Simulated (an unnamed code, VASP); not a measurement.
## Gd in VASP and in the unnamed code

Contents of INCAR:

```
SYSTEM = Gd
ALGO     = Normal         ! electronic algorithm
EDIFF    = 1E-6           ! SCF threshold, eV
ENCUT    = 520            ! plane-wave cutoff, eV
GGA      = PE             ! functional
ISIF     = 2              ! what is computed and relaxed
ISMEAR   = -1             ! smearing method
ISPIN    = 2              ! spin polarisation
LASPH    = .True.         ! aspherical terms in the spheres
LCHARG   = .False.        ! write CHGCAR
LMAXMIX  = 6              ! l up to which the mixer works
LORBIT   = 11             ! projections on sites
LREAL    = .False.        ! projectors in reciprocal space
LWAVE    = .False.        ! write WAVECAR
MAGMOM   = 7              ! initial moments
NBANDS   = 19             ! bands
NELM     = 150            ! most SCF steps
PREC     = Accurate       ! precision mode
SIGMA    = 0.08           ! smearing width, eV
```

Contents of KPOINTS:

```
k-points
0
Gamma
  15 15 15
  0 0 0
```

File POSCAR:

```
Gd
1.0
   -1.9726961853      1.9726961853      1.9726961853
    1.9726961853     -1.9726961853      1.9726961853
    1.9726961853      1.9726961853     -1.9726961853
Gd
1
Direct
    0.0000000000      0.0000000000      0.0000000000
```

Input for the unnamed code:

```yaml
crystal:
  lattice:
    - [-1.9726961853, 1.9726961853, 1.9726961853]
    - [1.9726961853, -1.9726961853, 1.9726961853]
    - [1.9726961853, 1.9726961853, -1.9726961853]
  atoms:
    - { symbol: Gd, position: [0.0, 0.0, 0.0], spin: 7.0 }
magnetization:
  spin_polarized: true
kpoints:
  mp_grid: { grid: [15, 15, 15] }
scf:
  occupations: { method: fermi_dirac, width: 0.08 }
hamiltonian:
  xc: pbe
  pseudopotentials: { kind: all_electron, datasets: crystal }
output:
  forces: true
  stress: true
  eigenvalues: true
```

Change from the starting cell: volume scaled by 0.92, crystal datasets.

Alike in both runs: task single point; functional PBE; k mesh 15 × 15 × 15; occupations fermi-dirac, width 0.08 eV; collinear spin.

|  | VASP | unnamed code |
| --- | --- | --- |
| version | VASP 6.6.1 | unnamed code |
| potentials or method | VASP PAW PBE potentials, release 64 (Gd), cutoff 520 eV | all-electron PAW with datasets made for the crystal, scalar-relativistic |

VASP gave:

- pressure (GPa): 3.1
- net moment per atom (μB): 7.60
- size of the moment on the site where the two differ most (μB): 7.00

**Question.** Which values does the unnamed code return?

**Answer.** Pressure (GPa): 3.0; net moment per atom (μB): 7.59; size of the moment on the site where the two differ most (μB): 7.32.

Site moments also hang on the region over which each program counts them. The unnamed code ran all-electron here, and VASP with PAW potentials.

Spin-orbit coupling is off throughout.

Time and hardware:

|  | VASP | unnamed code |
| --- | --- | --- |
| wall time | not given | 30 s |
| run on | 1 core | 1 thread |
| processor | virtual AMD Turin | Arm Neoverse V1 |
| launch command | `mpirun -np 1 vasp_std > vasp.out` | `dft run input.yaml --threads 1 --pin off --max-ram 3072MiB --backend cpu --events-out ev --progress --plain --runs-dir out` |

Each run was timed once on a host shared with other jobs, which can slow it. A time includes anything else that the run computed. The unnamed code was a development build.
